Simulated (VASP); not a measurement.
**Mg2BeS3: relaxation of cell and atoms with PBE**

Mg2BeS3:

```
Mg Be S
1.0
     3.84043    0.00000    0.00000
     0.00000    4.41793    0.00000
     0.00000    0.00000    7.23006
Mg Be S
2 1 3
Direct
  0.50000 0.00000 0.72716
  0.50000 0.00000 0.27284
  0.00000 0.00000 0.50000
  0.25469 0.50000 0.50000
  0.74531 0.50000 0.50000
  0.50000 0.50000 0.00000
```

The cell was generated, and may not be a known phase.

```
Program                : VASP 6.6.1
Task                   : relaxation of cell and atoms
Functional             : PBE
Potentials or basis    : VASP PAW PBE potentials, release 64 (Mg, Be, S)
Cutoff                 : 600 eV
k mesh                 : 3 × 3 × 2
Occupations            : gaussian, width 0.15 eV
Spin                   : no spin polarisation
Dipole correction      : no
Further INCAR settings : ALGO = Normal; EDIFF = 1e-07; IBRION = 2; EDIFFG = -0.08; NSW = 36; ISIF = 3
```

```yaml
Relaxed_volume: 23.30 Å³/atom
Relaxed_cell: a = 6.337 Å, b = 3.277 Å, c = 6.733 Å, α = 90.00°, β = 90.00°, γ = 90.00°
Space_group_after_relaxing_to_0.1_Å: Pmmm (No. 47)
Energy_gained_by_relaxing: 1204.2 meV/atom
Ionic_steps: 16
Pressure_after_relaxing: 0.0 GPa
Largest_force_after_relaxing: 0.022 eV/Å
Band_gap_on_the_k_mesh: 1.26 eV (least direct gap 1.33 eV)
```

Forces in eV/Å, atoms in the order of the input:
```
Mg   0.000  0.000  0.022
Mg   0.000  0.000 -0.022
Be   0.000  0.000  0.000
S    0.006  0.000  0.000
S   -0.006  0.000  0.000
S    0.000  0.000  0.000
```

Stress tensor (GPa, compression positive):
```
 0.01  0.00  0.00
 0.00 -0.13  0.00
 0.00  0.00  0.16
```

The path:
| step | energy change (eV) | largest force (eV/Å) | pressure (GPa) | volume (Å³) |
| --- | --- | --- | --- | --- |
| 1 | 0.0000 | 1.9961 | 6.76 | 122.67 |
| 2 | -2.6708 | 1.3913 | -3.80 | 137.26 |
| 3 | -3.5526 | 2.3943 | -4.39 | 155.25 |
| 4 | -3.7124 | 2.8377 | -0.05 | 182.94 |
| 5 | -3.9853 | 3.0034 | -2.16 | 173.62 |
| 6 | -5.3201 | 2.8385 | -0.91 | 168.41 |
| 7 | -5.5680 | 2.4918 | -2.07 | 170.18 |
| 8 | -5.5641 | 2.3402 | -2.33 | 170.83 |
| 9 | -6.7701 | 0.9740 | -2.28 | 155.46 |
| 10 | -7.0751 | 0.3044 | -0.62 | 144.00 |
| 11 | -7.0627 | 0.8027 | 0.39 | 136.14 |
| 12 | -7.2007 | 0.5228 | -0.31 | 140.22 |
| 13 | -7.2236 | 0.0185 | 0.44 | 138.83 |
| 14 | -7.2239 | 0.0390 | 0.36 | 138.97 |
| 15 | -7.2245 | 0.0097 | -0.26 | 140.47 |
| 16 | -7.2254 | 0.0223 | 0.01 | 139.80 |

Final structure:
```cif
data_structure
_symmetry_space_group_name_H-M 'P 1'
_symmetry_Int_Tables_number 1
_cell_length_a 6.3368
_cell_length_b 3.2765
_cell_length_c 6.7333
_cell_angle_alpha 90.000
_cell_angle_beta 90.000
_cell_angle_gamma 90.000
_cell_volume 139.80
loop_
_atom_site_label
_atom_site_type_symbol
_atom_site_fract_x
_atom_site_fract_y
_atom_site_fract_z
_atom_site_occupancy
Mg1 Mg 0.50000 0.00000 0.73733 1
Mg2 Mg 0.50000 0.00000 0.26267 1
Be1 Be 0.00000 0.00000 0.50000 1
S1 S 0.23702 0.50000 0.50000 1
S2 S 0.76298 0.50000 0.50000 1
S3 S 0.50000 0.50000 0.00000 1
```

Levels at points of the mesh, in eV from the valence-band top:
```
           k point  band 10  band 11  band 12  band 13  band 14  band 15
(0.00, 0.00, 0.00)    -0.81    -0.20    -0.09     2.05     3.09     3.98
(0.00, 0.00, 0.50)    -0.88    -0.20    -0.11     1.95     2.94     4.44
```

It took 7.5 min on 1 thread of Intel Xeon 8481C, with other jobs on the host, peak memory 0.27 GiB.

Caveat: the k points lie up to 0.64 Å⁻¹ apart in the final cell; a cell axis changed by over 15 % at a fixed basis, so the end point is rough. A k mesh can miss the band edges.
